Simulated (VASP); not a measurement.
# Zr2HC (R-3m) in VASP: single point with PBEsol

Aim: the single point of Zr2HC with PBEsol.

Everything below comes from runs of VASP 6.6.1. Logs are shortened: lines on timing, memory, paths and dates and some standing lists are left out, and cuts for length are marked.

### Step 1. The cell of the first run

It takes space group R-3m (No. 166, trigonal). Conventional cell: a = 3.034 Å, b = 3.034 Å, c = 14.992 Å, α = 90.00°, β = 90.00°, γ = 120.00°. Zr (site symmetry 3m) has 3 H at 2.12 Å and 3 C at 2.18 Å within 2.8 Å. Within 2.8 Å of H (site symmetry -3m) lie 6 Zr at 2.12 Å. C (site symmetry -3m) has 6 Zr at 2.18 Å within 2.9 Å.

### Step 2. Single point, PBEsol (Ti replaced by Zr, lengths x 1.042, strained)

INCAR

```
PREC     = Accurate       # precision mode
ENCUT    = 520            # plane-wave cutoff, eV
EDIFF    = 1E-6           # SCF threshold, eV
ISMEAR   = 0              # smearing method
SIGMA    = 0.1            # smearing width, eV
LREAL    = F              # projectors in reciprocal space
LASPH    = T              # aspherical terms in the spheres
NELM     = 100            # most SCF steps
ALGO     = Normal         # electronic algorithm
ISIF     = 2              # what is computed and relaxed
LWAVE    = F              # write WAVECAR
LCHARG   = T              # write CHGCAR
GGA      = PS             # functional
LELF     = T              # ELF
LVHAR    = T            
NBANDS   = 22             # bands
```

KPOINTS

```
regular mesh
0
Gamma
  18 18 18
```

POSCAR

```
Zr2HC
1.0
    1.5168308130      0.8757426782      4.9973062314
   -1.5168308130      0.8757426782      4.9973062314
    0.0000000000     -1.7514853564      4.9973062314
Zr H C
2 1 1
Direct
    0.7462226363      0.7462226363      0.7462226363
    0.2537773637      0.2537773637      0.2537773637
    0.0000000000      0.0000000000      0.0000000000
    0.5000000000      0.5000000000      0.5000000000
```

Potentials or basis: VASP PAW PBE potentials, release 64 (Zr_sv, H, C).

The run is started by

```bash
$ cat potpaw_PBE.64/Zr_sv/POTCAR potpaw_PBE.64/H/POTCAR potpaw_PBE.64/C/POTCAR > POTCAR
$ mpirun -np 1 vasp_std > vasp.out
```

OUTCAR:

```text
PREC = Accurate
   ENCUT = 520
   EDIFF = 1E-6
   ISMEAR = 0
   LREAL = F
   LASPH = T
   NELM = 100
   ISIF = 2
   GGA = PS

 ion  position               nearest neighbor table
   1  0.746  0.746  0.746-   3 2.12   3 2.12   3 2.12   4 2.18   4 2.18   4 2.18   2 2.96   2 2.96
                             2 2.96   2 3.14   2 3.14   2 3.14
   2  0.254  0.254  0.254-   3 2.12   3 2.12   3 2.12   4 2.18   4 2.18   4 2.18   1 2.96   1 2.96
                             1 2.96   1 3.14   1 3.14   1 3.14
   3  0.000  0.000  0.000-   1 2.12   2 2.12   1 2.12   1 2.12   2 2.12   2 2.12
   4  0.500  0.500  0.500-   2 2.18   1 2.18   2 2.18   2 2.18   1 2.18   1 2.18

  LATTYP: Found a trigonal (rhomboedric) cell.
 ALAT       =     5.2953536732
 COS(alpha) =     0.8358978250

  Lattice vectors:

 A1 = (   1.5168308130,   0.8757426782,   4.9973062314)
 A2 = (  -1.5168308130,   0.8757426782,   4.9973062314)
 A3 = (   0.0000000000,  -1.7514853564,   4.9973062314)

Analysis of symmetry for initial positions (statically):
=====================================================================
 Subroutine PRICEL returns:
 Original cell was already a primitive cell.

 Routine SETGRP: Setting up the symmetry group for a
 trigonal (rhombohedral) supercell.

 Subroutine GETGRP returns: Found 12 space group operations
 (whereof 12 operations were pure point group operations)
 out of a pool of 12 trial point group operations.

The static configuration has the point symmetry D_3d.

Analysis of symmetry for dynamics (positions and initial velocities):
=====================================================================
 Subroutine PRICEL returns:
 Original cell was already a primitive cell.

 Routine SETGRP: Setting up the symmetry group for a
 trigonal (rhombohedral) supercell.

 Subroutine GETGRP returns: Found 12 space group operations
 (whereof 12 operations were pure point group operations)
 out of a pool of 12 trial point group operations.

The dynamic configuration has the point symmetry D_3d.

 Subroutine INISYM returns: Found 12 space group operations
 (whereof 12 operations are pure point group operations),
 and found     1 'primitive' translations

----------------------------------------------------------------------------------------

                                     Primitive cell

  volume of cell :      39.8291

[... 85 lines left out ...]
   ICHARG =      2    charge: 1-file 2-atom 10-const
   ISPIN  =      1    spin polarized calculation?
   LNONCOLLINEAR =      F non collinear calculations
   LSORBIT =      F    spin-orbit coupling
   LASPH  =      T    aspherical Exc in radial PAW
   ENCUT  =  520.0 eV  38.22 Ry    6.18 a.u.   9.85  9.85  9.85*2*pi/ulx,y,z
   NELM   =    100;   NELMIN=  2; NELMDL= -5     # of ELM steps
   EDIFF  = 0.1E-05   stopping-criterion for ELM
   LREAL  =      F    real-space projection
   EDIFFG = 0.1E-04   stopping-criterion for IOM
   NSW    =      0    number of steps for IOM
   IBRION =     -1    ionic relax: 0-MD 1-quasi-New 2-CG
   NFREE  =      0    steps in history (QN), initial steepest desc. (CG)
   ISIF   =      2    stress and relaxation
   ISYM   =      2    0-nonsym 1-usesym 2-fastsym
   POTIM  = 0.5000    time-step for ionic-motion
   TEBEG  =    0.0;   TEEND  =   0.0 temperature during run
   PSTRESS=    0.0 pullay stress
   NELECT =      29.0000    total number of electrons
   NUPDOWN=      -1.0000    fix difference up-down
   EMIN   =  10.00;   EMAX   =-10.00  energy-range for DOS
   EFERMI =   0.00;   METHOD = LEGACY
   ISMEAR =     0;   SIGMA  =   0.10  broadening in eV -4-tet -1-fermi 0-gaus
   EFERMI_NEDOS =   21; number of points for ismear=-14 and -15
   IALGO  =     38    algorithm
   IMIX   =      4    mixing-type and parameters
     AMIX     =   0.40;   BMIX     =  1.00
     AMIX_MAG =   1.60;   BMIX_MAG =  1.00
  volume/ion in A,a.u.               =       9.96        67.20
  Fermi-wavevector in a.u.,A,eV,Ry     =   1.472789  2.783168 29.512499  2.169108
  Thomas-Fermi vector in A             =   2.587761
   LORBIT       =      0    0 simple, 1 ext, 2 COOP (PROOUT), +10 PAW based schemes
   GGA     = PS    functional components
   LHFCALC =     F    Hartree Fock is set to
   AEXX    =    0.0000 exact exchange contribution
   IVDW    =     0    specifies the selected vdW correction
   LEPSILON=     F    determine dielectric tensor
   LRPA    =     F    only Hartree local field effects (RPA)
 non-spin polarized calculation
 Gauss-broadening in eV      SIGMA  =   0.10
  energy-cutoff  :      520.00
  volume of cell :       39.83
 maximum number of plane-waves:      1088
   NGX = 19   NGY = 19   NGZ = 19

 number of electron      29.0000001 magnetization

 Free energy of the ion-electron system (eV)
  ---------------------------------------------------
  ext. energy  EPLUGINS =         0.00000000
  ---------------------------------------------------
  free energy    TOTEN  =       -32.52243177 eV

  energy without entropy =      -32.51431271  energy(sigma->0) =      -32.51837224

 E-fermi :  12.4246     XC(G=0): -13.0735

 val. band max:       12.4230240072   @ k =   0.5000   0.4444   0.3889
 cond. band min:      12.4310684244   @ k =  -0.3333   0.4444   0.1667
 fundamental gap:      0.0080444172
 Fermi energy:        12.4245856572

 k-point     1 :       0.0000    0.0000    0.0000
  band No.  band energies     occupation
      1     -35.5777      2.00000
      2     -35.2660      2.00000
      3     -14.7972      2.00000
      4     -13.0776      2.00000
      5     -13.0776      2.00000
      6     -12.8906      2.00000
[... 589 lines left out ...]
     21      19.3148      0.00000
     22      19.5861      0.00000

 [... further k-points ...]
[... 5 lines left out ...]
  --------------------------------------------------------------------------------------
  -------------------------------------------------------------------------------------
  Total       13.3465221     13.3465221     10.6567850      0.0000000      0.0000000      0.0000000
  in kB      536.8807359    536.8807359    428.6826578      0.0000000      0.0000000      0.0000000
  external PRESSURE =     500.8147099 kB  Pullay stress =       0.0000000 kB

 VOLUME and BASIS-vectors are now :
 -----------------------------------------------------------------------------
  energy-cutoff  :      520.00
  volume of cell :       39.83
      direct lattice vectors                 reciprocal lattice vectors
     1.516830813  0.875742678  4.997306231     0.329634654  0.190314656  0.066702603
    -1.516830813  0.875742678  4.997306231    -0.329634654  0.190314656  0.066702603
     0.000000000 -1.751485356  4.997306231     0.000000000 -0.380629312  0.066702603

 POSITION                                       TOTAL-FORCE (eV/Angst)
 -----------------------------------------------------------------------------------
      0.00000      0.00000     11.18731         0.000000     -0.000000      2.418161
      0.00000      0.00000      3.80461         0.000000      0.000000     -2.418161
      0.00000      0.00000      0.00000         0.000000     -0.000000      0.000000
      0.00000      0.00000      7.49596         0.000000     -0.000000      0.000000
 -----------------------------------------------------------------------------------
    total drift:                                0.000000     -0.000000      0.000000

  FREE ENERGIE OF THE ION-ELECTRON SYSTEM (eV)
  ---------------------------------------------------
  free  energy   TOTEN  =       -32.5224317667 eV

  energy  without entropy=      -32.5143127055  energy(sigma->0) =      -32.51837224
```

OSZICAR:

```text
N       E                     dE             d eps       ncg     rms          rms(c)
DAV:   1     0.239931771802E+03    0.23993E+03   -0.15152E+04 25552   0.131E+03
DAV:   2    -0.176303535668E+02   -0.25756E+03   -0.24789E+03 29566   0.386E+02
DAV:   3    -0.364684421801E+02   -0.18838E+02   -0.18630E+02 46786   0.819E+01
DAV:   4    -0.368843173347E+02   -0.41588E+00   -0.41497E+00 29976   0.124E+01
DAV:   5    -0.368951861242E+02   -0.10869E-01   -0.10867E-01 39694   0.146E+00    0.397E+01
DAV:   6    -0.327412627163E+02    0.41539E+01   -0.23400E+01 28884   0.259E+01    0.165E+01
DAV:   7    -0.325401442443E+02    0.20112E+00   -0.23458E+00 28620   0.102E+01    0.930E+00
DAV:   8    -0.325225167932E+02    0.17627E-01   -0.32747E-01 33632   0.347E+00    0.816E-01
DAV:   9    -0.325222743740E+02    0.24242E-03   -0.30531E-02 30844   0.122E+00    0.527E-01
DAV:  10    -0.325226932256E+02   -0.41885E-03   -0.85573E-03 32202   0.790E-01    0.136E-01
DAV:  11    -0.325224382509E+02    0.25497E-03   -0.11842E-03 30396   0.272E-01    0.487E-02
DAV:  12    -0.325224323971E+02    0.58538E-05   -0.39910E-05 31004   0.435E-02    0.101E-02
DAV:  13    -0.325224317667E+02    0.63032E-06   -0.21635E-06 25646   0.122E-02
   1 F= -.32522432E+02 E0= -.32518372E+02  d E =-.811906E-02
```

stdout:

```text
POSCAR found type information on POSCAR ZrH C
 POSCAR found :  3 types and       4 ions
 scaLAPACK will be used
 -----------------------------------------------------------------------------
|                                                                             |
|                                                                             |
|     You enforced a specific xc type in the INCAR file but a different       |
|     I HOPE YOU KNOW WHAT YOU ARE DOING!                                     |
|                                                                             |
 -----------------------------------------------------------------------------

 LDA part: xc-table for (Slater+PW92), standard interpolation
 POSCAR, INCAR and KPOINTS ok, starting setup
 FFT: planning ... GRIDC
 FFT: planning ... GRID_SOFT
 FFT: planning ... GRID
 WAVECAR not read
 entering main loop
```

Wall time 7.9 min (1 thread of Intel Xeon 6975P-C (Granite Rapids), shared host); peak memory 0.6 GiB.

Results:

| Property | Result |
| --- | --- |
| Free energy | -32.5224 eV |
| Pressure | 50.1 GPa |
| Largest force | 2.418 eV/Å |
| Band gap on the k mesh | zero (an odd number of electrons rules out a gap without spin polarisation) |

Forces in eV/Å, atoms in the order of the input:
```
Zr   0.000  0.000  2.418
Zr   0.000  0.000 -2.418
H    0.000  0.000  0.000
C    0.000  0.000  0.000
```

Caveat: the cell differs from its parent crystal (Ti replaced by Zr, lengths x 1.042, strained); the stress differs along the axes, from 43 to 54 GPa; the PAW data sets were made with another functional, which shifts forces and pressure a little; an odd number of electrons without spin polarisation forces a metal; a magnetic or distorted state may lie lower.
